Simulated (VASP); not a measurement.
# ZrB2 in VASP: relaxation of cell and atoms with r2SCAN

Aim: the relaxation of cell and atoms of ZrB2 with r2SCAN.

Program: VASP 6.6.1. These are calculated values, not measurements. Logs are shortened: lines on timing, memory, paths and dates and some standing lists are left out, and cuts for length are marked.

### Step 1. The cell of the first run

The typed cell holds 3 atoms: a = 3.202 Å, b = 3.202 Å, c = 3.561 Å, α = 90.00°, β = 90.00°, γ = 60.00°.

### Step 2. Relaxation of cell and atoms, r2SCAN, target pressure 5 GPa, at which the enthalpy is minimised

POSCAR

```
ZrB2
1.0
    1.6007610000      2.7726000000      0.0000000000
   -1.6007610000      2.7726000000      0.0000000000
    0.0000000000      0.0000000000      3.5606190000
Zr B
1 2
Direct
    0.0000000000      0.0000000000      0.0000000000
    0.3333000000      0.3334000000      0.5000000000
    0.6666000000      0.6667000000      0.5000000000
```

INCAR.step1

```
ALGO = Normal ; EDIFF = 1E-4
ENCUT = 600 ; GGA = PE
ISMEAR = -1 ; LASPH = T
LCHARG = F ; LREAL = F
LWAVE = T ; NELM = 60
PREC = Accurate ; SIGMA = 0.1
```

INCAR.step2

```
ALGO = Normal ; EDIFF = 1E-6
EDIFFG = -0.03 ; ENCUT = 600
IBRION = 2 ; ISIF = 3
ISMEAR = -1 ; ISTART = 1
LASPH = T ; LCHARG = F
LMIXTAU = T ; LREAL = F
LWAVE = F ; METAGGA = R2SCAN
NELM = 60 ; NSW = 100
PREC = Accurate ; PSTRESS = 50.0
SIGMA = 0.1
```

KPOINTS

```
k-points
0
Gamma
  11 11 9
```

Potentials or basis: VASP PAW PBE potentials, release 64 (Zr_sv, B).

On the command line:

```
$ cat potpaw_PBE.64/Zr_sv/POTCAR potpaw_PBE.64/B/POTCAR > POTCAR
$ cp INCAR.step1 INCAR
$ mpirun -np 1 vasp_std > vasp.out
$ cp INCAR.step2 INCAR
$ mpirun -np 1 vasp_std > vasp.out
```

OUTCAR:

```text
EDIFF = 1E-6
   EDIFFG = -0.03
   ENCUT = 600
   IBRION = 2
   ISIF = 3
   ISMEAR = -1
   ISTART = 1
   LASPH = T
   LREAL = F
   METAGGA = R2SCAN
   NELM = 60
   NSW = 100
   PREC = Accurate
   PSTRESS = 50.0

 ion  position               nearest neighbor table
   1  0.000  0.000  0.000-   3 2.57   3 2.57   2 2.57   2 2.57   3 2.57   3 2.57   2 2.57   2 2.57
                             2 2.57   3 2.57   2 2.57   3 2.57
   2  0.333  0.333  0.500-   3 1.85   3 1.85   3 1.85   1 2.57   1 2.57   1 2.57   1 2.57   1 2.57
                             1 2.57
   3  0.667  0.667  0.500-   2 1.85   2 1.85   2 1.85   1 2.57   1 2.57   1 2.57   1 2.57   1 2.57
                             1 2.57

  LATTYP: Found a hexagonal cell.
 ALAT       =     3.2015225345
 C/A-ratio  =     1.1121642786

  Lattice vectors:

 A1 = (   1.6007610000,  -2.7726000000,   0.0000000000)
 A2 = (   1.6007610000,   2.7726000000,   0.0000000000)
 A3 = (   0.0000000000,   0.0000000000,   3.5606190000)

Analysis of symmetry for initial positions (statically):
=====================================================================
 Subroutine PRICEL returns:
 Original cell was already a primitive cell.

 Routine SETGRP: Setting up the symmetry group for a
 hexagonal supercell.

 Subroutine GETGRP returns: Found  4 space group operations
 (whereof  4 operations were pure point group operations)
 out of a pool of 24 trial point group operations.

The static configuration has the point symmetry C_2v.

Analysis of symmetry for dynamics (positions and initial velocities):
=====================================================================
 Subroutine PRICEL returns:
 Original cell was already a primitive cell.

 Routine SETGRP: Setting up the symmetry group for a
 hexagonal supercell.

 Subroutine GETGRP returns: Found  4 space group operations
 (whereof  4 operations were pure point group operations)
 out of a pool of 24 trial point group operations.

The dynamic configuration has the point symmetry C_2v.

 Subroutine INISYM returns: Found  4 space group operations
 (whereof  4 operations are pure point group operations),
 and found     1 'primitive' translations

----------------------------------------------------------------------------------------

                                     Primitive cell

  volume of cell :      31.6060

  direct lattice vectors                    reciprocal lattice vectors
     1.600761000  2.772600000  0.000000000     0.312351438  0.180336147  0.000000000
    -1.600761000  2.772600000  0.000000000    -0.312351438  0.180336147  0.000000000
[... 110 lines left out ...]
  Thomas-Fermi vector in A             =   2.483944
   LORBIT       =      0    0 simple, 1 ext, 2 COOP (PROOUT), +10 PAW based schemes
   METAGGA = R2SCAN    functional components
   LHFCALC =     F    Hartree Fock is set to
   AEXX    =    0.0000 exact exchange contribution
   IVDW    =     0    specifies the selected vdW correction
   LEPSILON=     F    determine dielectric tensor
   LRPA    =     F    only Hartree local field effects (RPA)
 conjugate gradient relaxation of ions
 non-spin polarized calculation
  energy-cutoff  :      600.00
  volume of cell :       31.61
 maximum number of plane-waves:      1069
 NGX is ok and might be reduce to    28

--------------------------------------- Ionic step        1  -------------------------------------------

 number of electron      18.0000000 magnetization

 Free energy of the ion-electron system (eV)
  ---------------------------------------------------
  ext. energy  EPLUGINS =         0.00000000
  ---------------------------------------------------
  free energy    TOTEN  =       -40.62966368 eV

  energy without entropy =      -40.62287163  energy(sigma->0) =      -40.62626765

------------------------ aborting loop because EDIFF is reached ----------------------------------------

  FORCE on cell =-STRESS in cart. coord.  units (eV):
  Direction    XX          YY          ZZ          XY          YZ          ZX
  --------------------------------------------------------------------------------------
  -------------------------------------------------------------------------------------
  Total       -1.3379920     -1.3393873     -0.6726317      0.0000000      0.0000000      0.0000000
  in kB      -67.8257950    -67.8965224    -34.0972005      0.0000000      0.0000000      0.0000000
  external PRESSURE =    -106.6065059 kB  Pullay stress =      50.0000000 kB
[... 143 lines left out ...]
--------------------------------------- Ionic step        5  -------------------------------------------

 number of electron      18.0000000 magnetization

 Free energy of the ion-electron system (eV)
  ---------------------------------------------------
  ext. energy  EPLUGINS =         0.00000000
  ---------------------------------------------------
  free energy    TOTEN  =       -40.63539267 eV

  energy without entropy =      -40.62914638  energy(sigma->0) =      -40.63226952

 E-fermi :  10.7660     XC(G=0): -13.4595

 val. band max:       10.7419347346   @ k =   0.2727   0.4545   0.0000
 cond. band min:      11.0107053601   @ k =   0.0909   0.0909   0.3333
 fundamental gap:      0.2687706255
 Fermi energy:        10.7660191226

 k-point     1 :       0.0000    0.0000    0.0000
  band No.  band energies     occupation
      1     -39.5392      2.00000
      2     -17.0464      2.00000
      3     -16.4367      2.00000
      4     -16.4367      2.00000
      5      -2.8997      2.00000
      6       8.0406      2.00000
      7       8.0407      2.00000
      8       8.0977      2.00000
      9       8.1819      2.00000
     10      14.5132      0.00000
     11      14.5132      0.00000
     12      15.3028      0.00000
     13      15.3029      0.00000
[... 354 lines left out ...]
  band No.  band energies     occupation
      1     -39.4004      2.00000
      2     -17.4625      2.00000
      3     -16.8413      2.00000
      4     -16.7292      2.00000
      5       1.3447      2.00000
      6       1.6401      2.00000
      7       6.4657      2.00000
      8       6.7067      2.00000
      9       9.0005      2.00000
     10      11.4662      0.00182
     11      15.1574      0.00000
     12      15.1719      0.00000
     13      16.0343      0.00000

 [... further k-points ...]

------------------------ aborting loop because EDIFF is reached ----------------------------------------

  FORCE on cell =-STRESS in cart. coord.  units (eV):
  Direction    XX          YY          ZZ          XY          YZ          ZX
  --------------------------------------------------------------------------------------
  -------------------------------------------------------------------------------------
  Total        0.9552148      0.9555201      0.9583839      0.0000000      0.0000000      0.0000000
  in kB       50.5900870     50.6062524     50.7579258      0.0000000      0.0000000      0.0000000
  external PRESSURE =       0.6514217 kB  Pullay stress =      50.0000000 kB
[... 22 lines left out ...]
  energy  without entropy=      -40.6291463753  energy(sigma->0) =      -40.63226952

  enthalpy is  TOTEN    =       -39.6913195462 eV   P V=        0.9440731279

 reached required accuracy - stopping structural energy minimisation
```

OUTCAR.step1:

```text
EDIFF = 1E-4
   ENCUT = 600
   GGA = PE
   ISMEAR = -1
   LASPH = T
[... 612 lines left out ...]
      0.00000      0.00000      0.00000        -0.001949      0.000000      0.000000
     -0.00016      1.84849      1.78031         0.000975     -0.001993      0.000000
     -0.00016      3.69671      1.78031         0.000975      0.001993      0.000000
 -----------------------------------------------------------------------------------
    total drift:                               -0.000001      0.000000      0.000000

  FREE ENERGIE OF THE ION-ELECTRON SYSTEM (eV)
  ---------------------------------------------------
  free  energy   TOTEN  =       -24.9735681403 eV

  energy  without entropy=      -24.9660237633  energy(sigma->0) =      -24.96979595
```

It took 22 min on 1 thread of AMD EPYC (Zen 4), shared host; peak memory 0.22 GiB.

What came out:

| Quantity | Value |
| --- | --- |
| Free energy | -40.6354 eV |
| Relaxed volume | 10.08 Å³/atom |
| Relaxed cell | a = 3.148 Å, b = 3.148 Å, c = 3.526 Å, α = 90.00°, β = 90.00°, γ = 60.00° |
| Space group after relaxing (to 0.1 Å) | P6/mmm (No. 191) |
| Energy change on relaxing (the run minimises the enthalpy) | -1.9 meV/atom |
| Ionic steps | 5 |
| Pressure after relaxing | 5.1 GPa |
| Band gap on the k mesh | zero (bands 9 and 10 overlap by 1.38 eV) |

Step by step:
```
step  energy change (eV)  largest force (eV/Å)  pressure (GPa)  volume (Å³)
   1              0.0000                0.0023           -5.66        31.61
   2              0.1414                0.0002           22.64        28.51
   3             -0.0060                0.0015            4.88        30.27
   4             -0.0052                0.0015            5.06        30.24
   5             -0.0057                0.0001            5.07        30.25
```

Final structure:
```
Zr B
1.0
     1.57384    2.72597    0.00000
    -1.57384    2.72597    0.00000
     0.00000    0.00000    3.52561
Zr B
1 2
Direct
  0.99997 0.00003 0.00000
  0.33330 0.33337 0.50000
  0.66663 0.66670 0.50000
```

Levels at points of the mesh, in eV from the Fermi level:
| k point | band 6 | band 7 | band 8 | band 9 | band 10 | band 11 | band 12 | band 13 |
| --- | --- | --- | --- | --- | --- | --- | --- | --- |
| (0.00, 0.00, 0.00) | -2.73 | -2.73 | -2.67 | -2.58 | 3.75 | 3.75 | 4.54 | 4.54 |

Caveat: the cell is relaxed towards a set pressure, so the run minimises the enthalpy, not the energy; the PAW data sets were made with another functional, which shifts forces and pressure a little.

The gap in the log of VASP goes by the Fermi energy; the results here count the filled bands.